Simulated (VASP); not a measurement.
# ZnS (an interface model) in VASP: single point with PBE

Aim: the single point of ZnS (an interface model) with PBE.

Program: VASP 6.6.1. These are calculated values, not measurements. Logs are shortened: lines on timing, memory, paths and dates and some standing lists are left out, and cuts for length are marked.

## Step 1: The cell of the first run

The cell holds layers of an interface, 16 atoms: a = 3.849 Å, b = 3.849 Å, c = 25.143 Å, α = 90.00°, β = 90.00°, γ = 120.00°.

## Step 2: Single point, PBE

Contents of INCAR:

```
SYSTEM = ZnS
  PREC = Accurate
  ENCUT = 400
  EDIFF = 1E-6
  ISMEAR = 0
  SIGMA = 0.03
  LREAL = .FALSE.
  LASPH = .TRUE.
  NELM = 120
  ALGO = Normal
  ISIF = 2
  LWAVE = .FALSE.
  LCHARG = .FALSE.
  GGA = PE
  NBANDS = 86
  GGA_COMPAT = .FALSE.
```

Contents of KPOINTS:

```
regular mesh
0
G
  6 6 2
  0 0 0
```

Contents of POSCAR:

```
ZnS
1.0
    3.8492409039      0.0000000000      0.0000000000
   -1.9246204519      3.3335404080      0.0000000000
    0.0000000000      0.0000000000     25.1431336698
Zn S
8 8
Direct
    0.0000000000      0.0000000000      0.0000000303
    0.3333333333      0.6666666667      0.1250000454
    0.6666666667      0.3333333333      0.2500000604
    0.0000000000      0.0000000000      0.3750000756
    0.3333333333      0.6666666667      0.5000000303
    0.0000000000      0.0000000000      0.6250000454
    0.6666666667      0.3333333333      0.7500000605
    0.3333333333      0.6666666667      0.8750000756
    0.0000000000      0.0000000000      0.0937500315
    0.3333333333      0.6666666667      0.2187500467
    0.6666666667      0.3333333333      0.3437500618
    0.0000000000      0.0000000000      0.4687500769
    0.3333333333      0.6666666667      0.5937500315
    0.0000000000      0.0000000000      0.7187500467
    0.6666666667      0.3333333333      0.8437500618
    0.3333333333      0.6666666667      0.9687500769
```

Potentials or basis: VASP PAW PBE potentials, release 64 (Zn, S).

On the command line:

```bash
$ cat potpaw_PBE.64/Zn/POTCAR potpaw_PBE.64/S/POTCAR > POTCAR
$ mpirun -np 1 vasp_std > vasp.out
```

OUTCAR:

```text
SYSTEM = ZnS
   PREC = Accurate
   ENCUT = 400
   EDIFF = 1E-6
   ISMEAR = 0
   LREAL = .FALSE.
   LASPH = .TRUE.
   NELM = 120
   ISIF = 2
   GGA = PE

 ion  position               nearest neighbor table
   1  0.000  0.000  0.000-  16 2.36  16 2.36  16 2.36   9 2.36
   2  0.333  0.667  0.125-  10 2.36   9 2.36   9 2.36   9 2.36
   3  0.667  0.333  0.250-  11 2.36  10 2.36  10 2.36  10 2.36
   4  0.000  0.000  0.375-  12 2.36  11 2.36  11 2.36  11 2.36
   5  0.333  0.667  0.500-  12 2.36  12 2.36  12 2.36  13 2.36
   6  0.000  0.000  0.625-  14 2.36  13 2.36  13 2.36  13 2.36
[... 8 lines left out ...]
  15  0.667  0.333  0.844-   7 2.36   8 2.36   8 2.36   8 2.36
  16  0.333  0.667  0.969-   1 2.36   1 2.36   1 2.36   8 2.36

  LATTYP: Found a hexagonal cell.
 ALAT       =     3.8492409039
 C/A-ratio  =     6.5319719647

  Lattice vectors:

 A1 = (   3.8492409039,   0.0000000000,   0.0000000000)
 A2 = (  -1.9246204519,   3.3335404080,   0.0000000000)
 A3 = (   0.0000000000,   0.0000000000,  25.1431336698)

Analysis of symmetry for initial positions (statically):
=====================================================================
 Subroutine PRICEL returns:
 Original cell was already a primitive cell.

 Routine SETGRP: Setting up the symmetry group for a
 hexagonal supercell.

 Subroutine GETGRP returns: Found 12 space group operations
 (whereof  6 operations were pure point group operations)
 out of a pool of 24 trial point group operations.

The static configuration has the point symmetry C_3v.
 The point group associated with its full space group is C_6v.

Analysis of symmetry for dynamics (positions and initial velocities):
=====================================================================
 Subroutine PRICEL returns:
 Original cell was already a primitive cell.

 Routine SETGRP: Setting up the symmetry group for a
 hexagonal supercell.

 Subroutine GETGRP returns: Found 12 space group operations
 (whereof  6 operations were pure point group operations)
 out of a pool of 24 trial point group operations.

The dynamic configuration has the point symmetry C_3v.
 The point group associated with its full space group is C_6v.

 Subroutine INISYM returns: Found 12 space group operations
 (whereof  6 operations are pure point group operations),
 and found     1 'primitive' translations

----------------------------------------------------------------------------------------

                                     Primitive cell

  volume of cell :     322.6266

  direct lattice vectors                    reciprocal lattice vectors
     3.849240904  0.000000000  0.000000000     0.259791482  0.149990682  0.000000000
    -1.924620452  3.333540408  0.000000000     0.000000000  0.299981364  0.000000000
     0.000000000  0.000000000 25.143133670     0.000000000  0.000000000  0.039772290

  length of vectors
     3.849240904  3.849240904 25.143133670     0.299981364  0.299981364  0.039772290

  position of ions in fractional coordinates (direct lattice)
     0.000000000  0.000000000  0.000000030
     0.333333333  0.666666667  0.125000045
     0.666666667  0.333333333  0.250000060
     0.000000000  0.000000000  0.375000076
     0.333333333  0.666666667  0.500000030
     0.000000000  0.000000000  0.625000045
[... 8 lines left out ...]
     0.666666667  0.333333333  0.843750062
     0.333333333  0.666666667  0.968750077

  ion indices of the primitive-cell ions
   primitive index   ion index
                 1           1
                 2           2
                 3           3
                 4           4
                 5           5
                 6           6
[... 8 lines left out ...]
                15          15
                16          16

----------------------------------------------------------------------------------------

 KPOINTS: regular mesh

Automatic generation of k-mesh.
 Grid dimensions read from file:
 generate k-points for:    6    6    2

 Generating k-lattice:

  Cartesian coordinates                     Fractional coordinates (reciprocal lattice)
     0.043298580  0.024998447  0.000000000     0.166666667  0.000000000  0.000000000
     0.000000000  0.049996894  0.000000000     0.000000000  0.166666667  0.000000000
     0.000000000  0.000000000  0.019886145     0.000000000  0.000000000  0.500000000

  Length of vectors
     0.049996894  0.049996894  0.019886145

  Shift w.r.t. Gamma in fractional coordinates (k-lattice)
     0.000000000  0.000000000  0.000000000

 Subroutine IBZKPT returns following result:
 ===========================================

 Found     14 irreducible k-points:

 Following reciprocal coordinates:
            Coordinates               Weight
  0.000000  0.000000  0.000000      1.000000
  0.166667  0.000000  0.000000      6.000000
  0.333333  0.000000  0.000000      6.000000
  0.500000  0.000000  0.000000      3.000000
  0.166667  0.166667  0.000000      6.000000
  0.333333  0.166667  0.000000     12.000000
  0.333333  0.333333  0.000000      2.000000
  0.000000  0.000000  0.500000      1.000000
  0.166667  0.000000  0.500000      6.000000
  0.333333  0.000000  0.500000      6.000000
  0.500000  0.000000  0.500000      3.000000
  0.166667  0.166667  0.500000      6.000000
  0.333333  0.166667  0.500000     12.000000
  0.333333  0.333333  0.500000      2.000000
   k-points           NKPTS =     14   k-points in BZ     NKDIM =     14   number of bands    NBANDS=     86
   number of dos      NEDOS =    301   number of ions     NIONS =     16
   total plane-waves  NPLWV = 131712
   dimension x,y,z NGX =    28 NGY =   28 NGZ =  168
   dimension x,y,z NGXF=    56 NGYF=   56 NGZF=  336
   ions per type =               8   8
   NGX,Y,Z   is equivalent  to a cutoff of  12.09, 12.09, 11.11 a.u.
   NGXF,Y,Z  is equivalent  to a cutoff of  24.19, 24.19, 22.22 a.u.
 SYSTEM =  ZnS
   PREC   = accura    normal or accurate (medium, high low for compatibility)
   ISTART =      0    job   : 0-new  1-cont  2-samecut
   ICHARG =      2    charge: 1-file 2-atom 10-const
   ISPIN  =      1    spin polarized calculation?
   LNONCOLLINEAR =      F non collinear calculations
   LSORBIT =      F    spin-orbit coupling
   LASPH  =      T    aspherical Exc in radial PAW
   ENCUT  =  400.0 eV  29.40 Ry    5.42 a.u.   6.28  6.28 41.00*2*pi/ulx,y,z
   NELM   =    120;   NELMIN=  2; NELMDL= -5     # of ELM steps
   EDIFF  = 0.1E-05   stopping-criterion for ELM
   LREAL  =      F    real-space projection
   EDIFFG = 0.1E-04   stopping-criterion for IOM
   NSW    =      0    number of steps for IOM
   IBRION =     -1    ionic relax: 0-MD 1-quasi-New 2-CG
   NFREE  =      0    steps in history (QN), initial steepest desc. (CG)
   ISIF   =      2    stress and relaxation
   ISYM   =      2    0-nonsym 1-usesym 2-fastsym
   POTIM  = 0.5000    time-step for ionic-motion
   TEBEG  =    0.0;   TEEND  =   0.0 temperature during run
   PSTRESS=    0.0 pullay stress
   NELECT =     144.0000    total number of electrons
   NUPDOWN=      -1.0000    fix difference up-down
   EMIN   =  10.00;   EMAX   =-10.00  energy-range for DOS
   EFERMI =   0.00;   METHOD = LEGACY
   ISMEAR =     0;   SIGMA  =   0.03  broadening in eV -4-tet -1-fermi 0-gaus
   EFERMI_NEDOS =   21; number of points for ismear=-14 and -15
   IALGO  =     38    algorithm
   IMIX   =      4    mixing-type and parameters
     AMIX     =   0.40;   BMIX     =  1.00
     AMIX_MAG =   1.60;   BMIX_MAG =  1.00
  volume/ion in A,a.u.               =      20.16       136.07
  Fermi-wavevector in a.u.,A,eV,Ry     =   1.251110  2.364256 21.296885  1.565277
  Thomas-Fermi vector in A             =   2.385073
   LORBIT       =      0    0 simple, 1 ext, 2 COOP (PROOUT), +10 PAW based schemes
   GGA     = PE    functional components
   LHFCALC =     F    Hartree Fock is set to
   AEXX    =    0.0000 exact exchange contribution
   IVDW    =     0    specifies the selected vdW correction
   LEPSILON=     F    determine dielectric tensor
   LRPA    =     F    only Hartree local field effects (RPA)
 non-spin polarized calculation
 Gauss-broadening in eV      SIGMA  =   0.03
  energy-cutoff  :      400.00
  volume of cell :      322.63
 maximum number of plane-waves:      5903
 NGX is ok and might be reduce to    28
   NGX = 13   NGY = 13   NGZ = 83

 number of electron     143.9999841 magnetization

 Free energy of the ion-electron system (eV)
  ---------------------------------------------------
  ext. energy  EPLUGINS =         0.00000000
  ---------------------------------------------------
  free energy    TOTEN  =       -54.78590812 eV

  energy without entropy =      -54.78590812  energy(sigma->0) =      -54.78590812

 E-fermi :   2.0557     XC(G=0):  -9.5256

 val. band max:        1.9124494107   @ k =   0.0000   0.0000   0.0000
 cond. band min:       3.9449336806   @ k =   0.0000   0.0000   0.0000
 fundamental gap:      2.0324842699
 Fermi energy:         2.0556806370

 k-point     1 :       0.0000    0.0000    0.0000
  band No.  band energies     occupation
      1     -11.0834      2.00000
      2     -10.9739      2.00000
      3     -10.9671      2.00000
      4     -10.6795      2.00000
      5     -10.6734      2.00000
      6     -10.3481      2.00000
[... 76 lines left out ...]
     83       8.2814      0.00000
     84       8.2863      0.00000

 k-point     2 :       0.1667    0.0000    0.0000
  band No.  band energies     occupation
      1     -10.9088      2.00000
      2     -10.8076      2.00000
      3     -10.8008      2.00000
      4     -10.5373      2.00000
      5     -10.5312      2.00000
      6     -10.2381      2.00000
[... 1033 lines left out ...]
     83       7.4846      0.00000
     84       7.4846      0.00000

 k-point    14 :       0.3333    0.3333    0.5000
  band No.  band energies     occupation
      1      -9.9799      2.00000
      2      -9.9799      2.00000
      3      -9.9733      2.00000
      4      -9.9732      2.00000
      5      -9.9680      2.00000
      6      -9.9680      2.00000
[... 76 lines left out ...]
     83       8.1448      0.00000
     84       8.1448      0.00000
 [bands above 84 left out]

------------------------ aborting loop because EDIFF is reached ----------------------------------------

  FORCE on cell =-STRESS in cart. coord.  units (eV):
  Direction    XX          YY          ZZ          XY          YZ          ZX
  --------------------------------------------------------------------------------------
  -------------------------------------------------------------------------------------
  Total       -0.3464664     -0.3464664     -0.1827042     -0.0000000      0.0000000      0.0000000
  in kB       -1.7205665     -1.7205665     -0.9073168     -0.0000000      0.0000000      0.0000000
  external PRESSURE =      -1.4494833 kB  Pullay stress =       0.0000000 kB

 VOLUME and BASIS-vectors are now :
 -----------------------------------------------------------------------------
  energy-cutoff  :      400.00
  volume of cell :      322.63
      direct lattice vectors                 reciprocal lattice vectors
     3.849240904  0.000000000  0.000000000     0.259791482  0.149990682  0.000000000
    -1.924620452  3.333540408  0.000000000     0.000000000  0.299981364  0.000000000
     0.000000000  0.000000000 25.143133670     0.000000000  0.000000000  0.039772290

 POSITION                                       TOTAL-FORCE (eV/Angst)
 -----------------------------------------------------------------------------------
      0.00000      0.00000      0.00000         0.000000      0.000000     -0.005791
     -0.00000      2.22236      3.14289        -0.000000     -0.000000      0.006461
      1.92462      1.11118      6.28578        -0.000000      0.000000     -0.001646
      0.00000      0.00000      9.42868         0.000000     -0.000000     -0.001248
     -0.00000      2.22236     12.57157         0.000000     -0.000000     -0.005791
      0.00000      0.00000     15.71446         0.000000     -0.000000      0.006461
[... 8 lines left out ...]
      1.92462      1.11118     21.21452        -0.000000      0.000000      0.001191
     -0.00000      2.22236     24.35741         0.000000     -0.000000     -0.023998
 -----------------------------------------------------------------------------------
    total drift:                               -0.000006     -0.000000      0.005913

  FREE ENERGIE OF THE ION-ELECTRON SYSTEM (eV)
  ---------------------------------------------------
  free  energy   TOTEN  =       -54.7859081230 eV

  energy  without entropy=      -54.7859081230  energy(sigma->0) =      -54.78590812
```

Wall time 9.9 min (1 thread of Oxide Virtual Turin-like, shared host); peak memory 0.4 GiB.

What came out:

| Item | Value |
| --- | --- |
| Free energy | -54.7859 eV |
| Pressure | -0.1 GPa |
| Largest force | 0.027 eV/Å |
| Band gap on the k mesh | 2.03 eV |

Forces in eV/Å, atoms in the order of the input:
```
Zn   0.000  0.000 -0.006
Zn   0.000  0.000  0.006
Zn   0.000  0.000 -0.002
Zn   0.000  0.000 -0.001
Zn   0.000  0.000 -0.006
Zn   0.000  0.000  0.006
Zn   0.000  0.000 -0.002
Zn   0.000  0.000 -0.001
S    0.000  0.000  0.027
S    0.000  0.000 -0.002
S    0.000  0.000  0.001
S    0.000  0.000 -0.024
S    0.000  0.000  0.027
S    0.000  0.000 -0.002
S    0.000  0.000  0.001
S    0.000  0.000 -0.024
```

Levels at points of the mesh, in eV from the valence-band top:
| k point | band 68 | band 69 | band 70 | band 71 | band 72 | band 73 | band 74 | band 75 | band 76 | band 77 |
| --- | --- | --- | --- | --- | --- | --- | --- | --- | --- | --- |
| (0.00, 0.00, 0.00) | -0.14 | -0.14 | -0.01 | 0.00 | 0.00 | 2.03 | 2.84 | 2.91 | 3.19 | 3.24 |
| (0.50, 0.00, 0.00) | -1.23 | -1.06 | -1.06 | -0.98 | -0.84 | 3.30 | 3.38 | 3.69 | 3.85 | 3.89 |
| (0.00, 0.00, 0.50) | -0.29 | -0.04 | -0.04 | -0.04 | -0.04 | 2.33 | 2.33 | 3.20 | 3.20 | 3.27 |
| (0.50, 0.00, 0.50) | -1.29 | -1.08 | -1.08 | -0.90 | -0.90 | 3.43 | 3.43 | 3.61 | 3.61 | 3.92 |
